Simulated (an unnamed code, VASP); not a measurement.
# Two plane-wave programs on AlN

```
Al N
1.0
     2.32088    1.33996    1.39925
    -2.32088    1.33996    1.39925
     0.00000   -2.67992    1.39925
Al N
1 1
Direct
  0.50000 0.50000 0.50000
  0.00000 0.00000 0.00000
```

Alike in both runs: task relaxation of cell and atoms; functional PBE; k mesh 5 × 5 × 5; occupations gaussian, width 0.15 eV; no spin polarisation.

|  | VASP | unnamed code |
| --- | --- | --- |
| version | VASP 6.6.1 | unnamed code |
| potentials or method | VASP PAW PBE potentials, release 64 (Al, N), cutoff 600 eV | scalar-relativistic, plane waves, PAW |
| valence electrons in the cell | 8 | 8 |

|  | VASP | unnamed code | unnamed code less VASP |
| --- | --- | --- | --- |
| gap on the k mesh at the Fermi level, each at its own relaxed structure (eV) | none | none | - |
| relaxed volume (Å³/atom) | 10.77 | 10.81 | +0.041 |
| relaxed cell length with the largest relative difference (Å) | 2.898 | 2.903 | +0.0053 |

A gap of «none» marks a metal or a gap that the smearing closes.

The k mesh is coarse, so the values compare programs but aren't converged. Noted on VASP's run: the volume moved by over 15 %.

Cost of the runs:

|  | VASP | unnamed code |
| --- | --- | --- |
| wall time | not given | 4.7 s |
| run on | 1 core | 1 thread |
| processor | Intel Xeon 6975P-C (Granite Rapids) | Arm Neoverse V1 |
| launch command | `mpirun -np 1 vasp_std > vasp.out` | `dft run input.yaml --threads 1 --pin off --max-ram 2560MiB --backend cpu --events-out ev --progress --plain --runs-dir out` |

Each run was timed once on a host shared with other jobs, which can slow it. The unnamed code's time covers its whole relaxation, of 9 steps. The unnamed code was a development build. These times show the scale of the cost.
